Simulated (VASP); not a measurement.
Set up this calculation in VASP 6.6.1, as the native input.

* Task: single point
* Functional: PBE
* Potentials or basis: VASP PAW PBE potentials, release 64 (Tm, Zn, S)
* Cutoff: 520 eV
* k mesh: 6 × 6 × 4
* Occupations: gaussian, width 0.1 eV
* Spin: no spin polarisation
* Dipole correction: no
* Further INCAR settings: ALGO = Normal; EDIFF = 1e-06; NBANDS = 34

The structure of TmZnS3 lies in POSCAR:

```
TmZnS3
1.0
    4.9159743800      0.0000000000      0.0000000000
   -2.4579871900      4.2573586900      0.0000000000
    0.0000000000      0.0000000000      5.1665315500
Tm Zn S
1 1 3
Direct
    0.0000000000      0.0000000000      0.5000000000
    0.0000000000      0.0000000000      0.0000000000
    0.5000000000      0.0000000000      0.5000000000
    0.0000000000      0.5000000000      0.5000000000
    0.5000000000      0.5000000000      0.5000000000
```

The cell was generated, and may not be a known phase.

One way to write it, as run:

INCAR

```
ALGO = Normal ; EDIFF = 1E-6
ENCUT = 520 ; GGA = PE
ISIF = 2 ; ISMEAR = 0
LASPH = T ; LCHARG = F
LREAL = F ; LWAVE = F
NBANDS = 34 ; NELM = 100
PREC = Accurate ; SIGMA = 0.1
```

KPOINTS

```
k-points
0
Gamma
  6 6 4
```

Potentials or basis: VASP PAW PBE potentials, release 64 (Tm, Zn, S).

The run is started by

```console
$ cat potpaw_PBE.64/Tm/POTCAR potpaw_PBE.64/Zn/POTCAR potpaw_PBE.64/S/POTCAR > POTCAR
$ mpirun -np 1 vasp_std > vasp.out
```

Results of the run:

```json
{
  "Pressure": "18.7 GPa",
  "Band gap on the k mesh": "zero (an odd number of electrons rules out a gap without spin polarisation)"
}
```

Caveat: the stress differs along the axes, from 11 to 23 GPa; spin-orbit coupling is left out, which moves the levels of the heavy elements; the run has no spin polarisation; semilocal functionals describe open f shells poorly, which spoils levels, moments and volumes.

Wall time 3.3 min on 1 thread of Intel(R) Xeon(R) Platinum 8259CL CPU @ 2.50GHz (Skylake/Cascade Lake), with other jobs on the host, peak memory 0.29 GiB.
